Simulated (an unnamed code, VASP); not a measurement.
## One calculation of NaF, two programs

The input INCAR:

```
ALGO = Normal ; EDIFF = 1E-7
EDIFFG = -0.002 ; ENCUT = 600
GGA_COMPAT = False ; IBRION = 2
ISIF = 3 ; ISMEAR = 0
LASPH = True ; LCHARG = False
LREAL = False ; LWAVE = False
NELM = 120 ; NELMIN = 4
NSW = 100 ; PREC = Accurate
SIGMA = 0.02
```

File KPOINTS:

```
k-points
0
Gamma
  10 10 10
```

POSCAR

```
NaF
1.0
    0.0000000000      2.2511314935      2.2511314935
    2.2511314935      0.0000000000      2.2511314935
    2.2511314935      2.2511314935      0.0000000000
Na F
1 1
Direct
    0.0000000000      0.0000000000      0.0000000000
    0.5000000000      0.5000000000      0.5000000000
```

Input for the unnamed code:

```yaml
crystal:
  lattice:
    - [0.0, 2.2511314935, 2.2511314935]
    - [2.2511314935, 0.0, 2.2511314935]
    - [2.2511314935, 2.2511314935, 0.0]
  atoms:
    - { symbol: Na, position: [0.0, 0.0, 0.0] }
    - { symbol: F, position: [0.5, 0.5, 0.5] }
basis:
  ecutwfc: 420
kpoints:
  mp_grid: { grid: [10, 10, 10] }
hamiltonian:
  xc: lda
  pseudopotentials: { kind: paw, paw: { folder: soft_1 } }
scf:
  occupations: { method: gaussian, width: 0.02 }
output:
  forces: true
  stress: true
  eigenvalues: true
  write_density: true
  write_potential: true
  elf: true
  volumetric_format: npy
relax:
  adjacent_minimum: "off"
  f_tol: 0.002
  max_steps: 80
  cell: { stress_tol: 0.02 }
```

Alike in both runs: task relaxation of cell and atoms; functional LDA; k mesh 10 × 10 × 10; occupations gaussian, width 0.02 eV; no spin polarisation.

|  | VASP | unnamed code |
| --- | --- | --- |
| version | VASP 6.6.1 | unnamed code |
| potentials or method | VASP PAW LDA potentials, release 64 (Na_pv, F) | scalar-relativistic, plane waves, PAW |
| plane-wave cutoff (eV) | 600 | 420 |
| valence electrons in the cell | 14 | 16 |

```csv
,VASP,unnamed code,unnamed code less VASP
"gap on the k mesh at the Fermi level, each at its own relaxed structure (eV)",6.45,6.46,+0.011
relaxed volume (Å³/atom),11.39,11.41,+0.015
relaxed length of the cell vector where the two differ most in proportion (Å),3.182,3.184,+0.0014
```

The unnamed code warns that its potentials were made for another functional, while VASP's fit it. LDA's correlation is that of Perdew and Zunger in VASP and of Perdew and Wang (1992) in the unnamed code. VASP's potentials hold 14 valence electrons a cell and the unnamed code's 16, so a difference there can come from the potentials and not from the codes.

How long it took:

|  | unnamed code | VASP |
| --- | --- | --- |
| wall time | 1.1 s | not given |
| run on | 2 threads | 1 core |
| processor | AMD EPYC 7R13 (Zen 3) | AMD EPYC (Zen 3) |
| launch command | `dft run input.yaml --threads 2 --pin off --max-ram 32768MiB --backend cpu --events-out ev --progress --plain --runs-dir out` | `mpirun -np 1 vasp_std > vasp.out` |

Each run was timed once on a shared host, so it is rough. The unnamed code's time covers its whole relaxation, of 2 steps. The unnamed code was a development build. These times show the scale of the cost.
